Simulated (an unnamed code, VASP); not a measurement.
## Cs2AgBiBr6 in VASP and in the unnamed code

```
Cs Ag Bi Br
1.0
    11.18874    0.00000    0.00000
     0.00000   11.18874    0.00000
     0.00000    0.00000   11.18874
Cs Ag Bi Br
8 4 4 24
Cartesian
  2.7972 2.7972 2.7972
  2.7972 8.3916 8.3916
  8.3916 2.7972 8.3916
  8.3916 8.3916 2.7972
  8.3916 8.3916 8.3916
  8.3916 2.7972 2.7972
  2.7972 8.3916 2.7972
  2.7972 2.7972 8.3916
  0.0000 0.0000 0.0000
  0.0000 5.5944 5.5944
  5.5944 0.0000 5.5944
  5.5944 5.5944 0.0000
  5.5944 5.5944 5.5944
  5.5944 0.0000 0.0000
  0.0000 5.5944 0.0000
  0.0000 0.0000 5.5944
  2.7546 0.0000 0.0000
  2.7546 5.5944 5.5944
  8.3489 0.0000 5.5944
  8.3489 5.5944 0.0000
  8.4342 0.0000 0.0000
  8.4342 5.5944 5.5944
  2.8398 0.0000 5.5944
  2.8398 5.5944 0.0000
  0.0000 2.7546 0.0000
  0.0000 8.3489 5.5944
  5.5944 2.7546 5.5944
  5.5944 8.3489 0.0000
  0.0000 8.4342 0.0000
  0.0000 2.8398 5.5944
  5.5944 8.4342 5.5944
  5.5944 2.8398 0.0000
  0.0000 0.0000 2.7546
  0.0000 5.5944 8.3489
  5.5944 0.0000 8.3489
  5.5944 5.5944 2.7546
  0.0000 0.0000 8.4342
  0.0000 5.5944 2.8398
  5.5944 0.0000 2.8398
  5.5944 5.5944 8.4342
```

Alike in both runs: functional PBEsol; k mesh 2 × 2 × 2; no spin polarisation.

The unnamed code relaxed the structure, and its values are those at the end. VASP's run is a single point on that final structure, the one shown.

|  | VASP | unnamed code |
| --- | --- | --- |
| version | VASP 6.6.1 | unnamed code |
| potentials or method | VASP PAW PBE potentials, release 64 (Cs_sv, Ag, Bi_d, Br) | scalar-relativistic, plane waves, PAW |
| plane-wave cutoff (eV) | 520 | 420 |
| occupations | gaussian, width 0.01 eV | fixed |
| valence electrons in the cell | 344 | 376 |

The unnamed code gave:

- gap on the k mesh at the Fermi level (eV): 1.10
- least direct gap on the mesh (eV): 2.06
- pressure (GPa): 0.0
- rms of the force components (eV/Å): 0.000

Task: Estimate VASP's values.

Result: gap on the k mesh at the Fermi level (eV): 1.10; least direct gap on the mesh (eV): 2.06; pressure (GPa): 0.0; rms of the force components (eV/Å): 0.010.

VASP's potentials were made for PBE, not for PBEsol. VASP's potentials hold 344 valence electrons a cell and the unnamed code's 376, so a difference there can come from the potentials and not from the codes.

Neither program's run includes spin-orbit coupling.

How long it took:

|  | VASP | unnamed code |
| --- | --- | --- |
| wall time | not given | 66 s |
| run on | 1 MPI rank | 8 threads |
| processor | AMD EPYC 7R13 (Zen 3) | Intel Xeon Platinum 8488C (Sapphire Rapids) |
| GPUs | 1 NVIDIA H100 GPU | none |
| launch command | `mpirun -np 1 vasp_std > vasp.out` | `dft run input.yaml --threads 8 --pin off --max-ram 40960MiB --backend cpu --events-out ev --progress --plain --runs-dir out` |

Each run was timed once on a shared host, so it is rough. The unnamed code's time covers its whole relaxation, of 5 steps. The unnamed code was a development build.
